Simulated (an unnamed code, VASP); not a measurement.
Two plane-wave programs on BiSbTe2S

File INCAR:

```
  ALGO = Normal
  EDIFF = 1E-6
  EDIFFG = -0.01
  ENCUT = 600
  GGA = PE
  IBRION = 2
  ISIF = 3
  ISMEAR = 0
  LASPH = T
  LCHARG = F
  LREAL = F
  LWAVE = F
  NELM = 100
  NSW = 100
  PREC = Accurate
  SIGMA = 0.1
```

Contents of KPOINTS:

```
k-points
0
Gamma
  8 8 4
```

Contents of POSCAR:

```
BiSbTe2S
1.0
    4.3668936577      0.0000000000      0.0000000000
    0.0000000000      4.3668936577      0.0000000000
    0.0000000000      0.0000000000     10.9005845208
Sb Bi Te S
1 1 2 1
Direct
    0.0000000000      0.0000000000      0.5000000000
    0.5000000000      0.5000000000      0.5000000000
    0.5000000000      0.5000000000      0.2193465943
    0.5000000000      0.5000000000      0.7806534057
    0.5000000000      0.5000000000      0.0000000000
```

Input for the unnamed code:

```yaml
crystal:
  lattice:
    - [4.3668936577, 0.0, 0.0]
    - [0.0, 4.3668936577, 0.0]
    - [0.0, 0.0, 10.9005845208]
  atoms:
    - { symbol: Sb, position: [0.0, 0.0, 0.5] }
    - { symbol: Bi, position: [0.5, 0.5, 0.5] }
    - { symbol: Te, position: [0.5, 0.5, 0.2193465943] }
    - { symbol: Te, position: [0.5, 0.5, 0.7806534057] }
    - { symbol: S, position: [0.5, 0.5, 0.0] }
basis:
  ecutwfc: 420
kpoints:
  mp_grid: { grid: [8, 8, 4] }
hamiltonian:
  xc: pbe
scf:
  occupations: { method: gaussian, width: 0.1 }
output:
  forces: true
  stress: true
  eigenvalues: true
relax:
  adjacent_minimum: "off"
  f_tol: 0.01
  max_steps: 80
  cell: { stress_tol: 0.05 }
```

Alike in both runs: task relaxation of cell and atoms; functional PBE; k mesh 8 × 8 × 4; occupations gaussian, width 0.1 eV; no spin polarisation.

```csv
,VASP,unnamed code
version,VASP 6.6.1,unnamed code
potentials or method,"VASP PAW PBE potentials, release 64 (Sb, Bi_d, Te, S)","scalar-relativistic, plane waves, PAW"
plane-wave cutoff (eV),600,420
valence electrons in the cell,38,68
```

|  | VASP | unnamed code | unnamed code less VASP |
| --- | --- | --- | --- |
| gap on the k mesh at the Fermi level, each at its own relaxed structure (eV) | none | none | - |
| relaxed volume (Å³/atom) | 41.72 | 41.82 | +0.102 |
| relaxed length of the cell vector where the two differ most in proportion (Å) | 10.934 | 10.944 | +0.0098 |

A gap of «none» marks a metal or a gap that the smearing closes. VASP's potentials hold 38 valence electrons a cell and the unnamed code's 68, so a difference there can come from the potentials and not from the codes.

Spin-orbit coupling is off throughout.

Cost of the runs:

|  | unnamed code | VASP |
| --- | --- | --- |
| wall time | 132 s | not given |
| run on | 1 thread | 1 core |
| processor | AMD EPYC 7R43 (Zen 3) | Intel Xeon 6975P-C (Granite Rapids) |
| launch command | `dft run input.yaml --threads 1 --pin off --max-ram 2560MiB --backend cpu --events-out ev --progress --plain --runs-dir out` | `mpirun -np 1 vasp_std > vasp.out` |

Each run was timed once on a shared host, so it is rough. The unnamed code's time covers its whole relaxation, of 4 steps. The unnamed code was a development build.
